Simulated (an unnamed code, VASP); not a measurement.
**Te2Mo in VASP and in the unnamed code**

```
Te Mo
1.0
     6.31891    0.00000    0.00000
     0.00000    3.45704    0.00000
    -0.08517    0.00000   35.93309
Te Mo
4 2
Direct
  0.42925 0.75000 0.54070
  0.57075 0.25000 0.45930
  0.92085 0.25000 0.55653
  0.07915 0.75000 0.44347
  0.18135 0.25000 0.49747
  0.81865 0.75000 0.50253
```

Alike in both runs: task single point; functional revPBE; dispersion D4; k mesh 4 × 8 × 1; occupations fermi-dirac, width 0.05 eV; no spin polarisation.

```csv
,VASP,unnamed code
version,VASP 6.6.1,unnamed code
potentials or method,"VASP PAW PBE potentials, release 64 (Te, Mo_sv)",unnamed-code PAW
plane-wave cutoff (eV),520,420
valence electrons in the cell,52,92
```

|  | VASP | unnamed code | unnamed code less VASP |
| --- | --- | --- | --- |
| gap on the k mesh at the Fermi level (eV) | none | none | - |
| rms of the force components (eV/Å) | 0.165 | 0.164 | -0.0014 |

VASP's potentials were made for PBE, not for revPBE. Atom by atom the forces differ by 0.004 eV/Å (rms over components). A gap of «none» marks a metal or a gap that the smearing closes. VASP's potentials hold 52 valence electrons a cell and the unnamed code's 92, so a difference there can come from the potentials and not from the codes.

Spin-orbit coupling is off throughout.

Cost of the runs:

- unnamed code: 23 s of wall time on 2 threads of an Arm Neoverse V1, started by `dft run input.yaml --threads 2 --pin off --max-ram 5120MiB --backend cpu --events-out ev --progress --plain --runs-dir out`.

Each run was timed once on a host shared with other jobs, which can slow it. A run may also have computed things that aren't shown. The unnamed code was a development build. These times show the scale of the cost.
